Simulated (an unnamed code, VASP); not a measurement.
One calculation of ScSi2, two programs

```xyz
3
Lattice="3.6600 0.0000 0.0000 -1.8300 3.1697 0.0000 0.0000 0.0000 3.8700" Properties=species:S:1:pos:R:3 pbc="T T T"
Sc    0.0000    0.0000    0.0000
Si    1.8300    1.0566    1.9350
Si    0.0000    2.1131    1.9350
```

Alike in both runs: task relaxation of cell and atoms; functional r2SCAN; k mesh 8 × 8 × 7; occupations fermi-dirac, width 0.05 eV; no spin polarisation; Hubbard terms Sc d U = 3.0 eV.

|  | VASP | unnamed code |
| --- | --- | --- |
| version | VASP 6.6.1 | unnamed code |
| potentials or method | VASP PAW PBE potentials, release 64 (Sc_sv, Si) | unnamed-code PAW |
| plane-wave cutoff (eV) | 600 | 500 |
| valence electrons in the cell | 19 | 19 |

```tsv
	VASP	unnamed code	unnamed code less VASP
gap on the k mesh at the Fermi level, each at its own relaxed structure (eV)	none	none	-
relaxed volume (Å³/atom)	17.51	17.53	+0.019
relaxed length of the cell vector where the two differ most in proportion (Å)	3.723	3.712	-0.0113
```

VASP's potentials were made for PBE, not for r2SCAN. The programs project onto different local orbitals, so the same U acts differently, and such runs can settle in different states. A gap of «none» marks a metal or a gap that the smearing closes.

Noted on VASP's run: the volume moved by over 15 %. Noted on the unnamed code's run: the volume moved by over 15 %; the plane-wave basis is chosen anew once the cell has moved, so the energies of steps on either side of that aren't comparable.

Run times:

|  | VASP | unnamed code |
| --- | --- | --- |
| wall time | not given | 17 s |
| run on | 1 core | 2 threads |
| processor | Intel Xeon Platinum 8488C (Sapphire Rapids) | Arm Neoverse V2 |
| launch command | `mpirun -np 1 vasp_std > vasp.out` | `dft run input.yaml --threads 2 --pin off --max-ram 5632MiB --backend cpu --events-out ev --progress --plain --runs-dir out` |

Each run was timed once on a host shared with other jobs, which can slow it. The unnamed code's time covers its whole relaxation, of 7 steps. The unnamed code was a development build. These times show the scale of the cost.
